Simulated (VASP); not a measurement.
## Zn2CdSe3: single point with PBE

The system is Zn2CdSe3.

```
Zn Cd Se
1.0
    -2.07731    2.07731    8.85716
     2.07731   -2.07731    8.85716
     2.07731    2.07731   -8.85716
Zn Cd Se
2 1 3
Direct
  0.82845 0.82845 0.00000
  0.17155 0.17155 0.00000
  0.50000 0.50000 0.00000
  0.40627 0.90627 0.50000
  0.09373 0.59373 0.50000
  0.75000 0.25000 0.50000
```

```
Program                : VASP 6.6.1
Task                   : single point
Functional             : PBE
Potentials or basis    : VASP PAW PBE potentials, release 64 (Zn, Cd, Se)
Cutoff                 : 520 eV
k mesh                 : 6 × 6 × 6
Occupations            : gaussian, width 0.1 eV
Spin                   : no spin polarisation
Dipole correction      : no
Further INCAR settings : ALGO = Normal; EDIFF = 1e-06; NBANDS = 36
```

```yaml
Pressure: 0.3 GPa
Largest_force: 0.003 eV/Å
Band_gap_on_the_k_mesh: 0.83 eV
```

Forces on the atoms (eV/Å):
```
Zn   0.000  0.000 -0.001
Zn   0.000  0.000  0.001
Cd   0.000  0.000  0.000
Se   0.000  0.000 -0.003
Se   0.000  0.000  0.003
Se   0.000  0.000  0.000
```

Stress tensor (GPa, compression positive):
```
0.19 0.00 0.00
0.00 0.19 0.00
0.00 0.00 0.36
```

Levels at points of the mesh, in eV from the valence-band top:
```csv
k point,band 24,band 25,band 26,band 27,band 28,band 29,band 30,band 31
"(0.00, 0.00, 0.00)",-1.38,-0.09,0.00,0.00,0.83,3.38,3.42,3.75
"(0.50, 0.00, 0.00)",-0.98,-0.97,-0.78,-0.52,2.35,3.37,3.53,5.62
"(0.50, 0.50, 0.00)",-2.26,-2.24,-1.93,-1.92,3.09,3.47,4.35,4.52
"(0.50, 0.50, 0.50)",-0.75,-0.75,-0.45,-0.45,2.64,2.74,3.24,3.45
```

Wall time 4.8 min on 1 thread of Intel(R) Xeon(R) 6975P-C (Granite Rapids) (shared host), peak memory 0.73 GiB.

A k mesh can miss the band edges.
